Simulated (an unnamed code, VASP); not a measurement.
Re: VASP beside the unnamed code

INCAR

```
SYSTEM = Re
PREC = Accurate
ENCUT = 520
EDIFF = 1E-8
ISMEAR = -1
SIGMA = 0.05
LREAL = .FALSE.
LASPH = .TRUE.
NELM = 80
ALGO = Normal
ISIF = 2
LWAVE = .FALSE.
LCHARG = .FALSE.
GGA = PS
LEFG = .TRUE.
NBANDS = 18
```

The input KPOINTS:

```
regular mesh
0
G
  15 15 15
  0 0 0
```

The input POSCAR:

```
Re
1.0
    1.3746347977      0.7936457705      6.6536496326
   -1.3746347977      0.7936457705      6.6536496326
    0.0000000000     -1.5872915410      6.6536496326
Re
3
Direct
    0.0000000000      0.0000000000      0.0000000000
    0.2221738800      0.2221738800      0.2221738800
    0.7778261200      0.7778261200      0.7778261200
```

Input for the unnamed code:

```yaml
crystal:
  lattice:
    - [1.3746347977, 0.7936457705, 6.6536496326]
    - [-1.3746347977, 0.7936457705, 6.6536496326]
    - [0.0, -1.587291541, 6.6536496326]
  atoms:
    - { symbol: Re, position: [0.0, 0.0, 0.0] }
    - { symbol: Re, position: [0.22217388, 0.22217388, 0.22217388] }
    - { symbol: Re, position: [0.77782612, 0.77782612, 0.77782612] }
kpoints:
  mp_grid: { grid: [15, 15, 15] }
scf:
  occupations: { method: fermi_dirac, width: 0.05 }
hamiltonian:
  xc: pbesol
  pseudopotentials: { kind: all_electron, datasets: crystal }
output:
  forces: true
  stress: true
  eigenvalues: true
  efg: { contact_densities: true }
```

Change from the starting cell: volume scaled by 0.98, crystal datasets.

Alike in both runs: task electric field gradients; functional PBEsol; k mesh 15 × 15 × 15; occupations fermi-dirac, width 0.05 eV; no spin polarisation.

|  | VASP | unnamed code |
| --- | --- | --- |
| version | VASP 6.6.1 | unnamed code |
| potentials or method | VASP PAW PBE potentials, release 64 (Re), cutoff 520 eV | all-electron PAW with datasets made for the crystal, scalar-relativistic |

|  | VASP | unnamed code | unnamed code less VASP |
| --- | --- | --- | --- |
| pressure (GPa) | 1.2 | 1.2 | +0.04 |
| traceless stress, the component that is largest in VASP (GPa) | -0.69 | -0.64 | +0.053 |
| rms of the force components (eV/Å) | 0.015 | 0.015 | -0.0001 |
| size of Vzz on the site where it differs most (V/Å²) | 36.0 | 20.3 | -15.72 |

VASP's potentials were made for PBE, not for PBEsol. Atom by atom the forces differ by 0.000 eV/Å (rms over components). The unnamed code ran all-electron here, and VASP with PAW potentials.

Neither program's run includes spin-orbit coupling.

Cost of the runs:

- unnamed code: 283 s of wall time on 1 thread of an Arm Neoverse V1, started by `dft run input.yaml --threads 1 --pin off --max-ram 6144MiB --backend cpu --events-out ev --progress --plain --runs-dir out`.

Each time is that of a single run on a shared host, so it is rough. A time includes anything else that the run computed. The unnamed code was a development build.
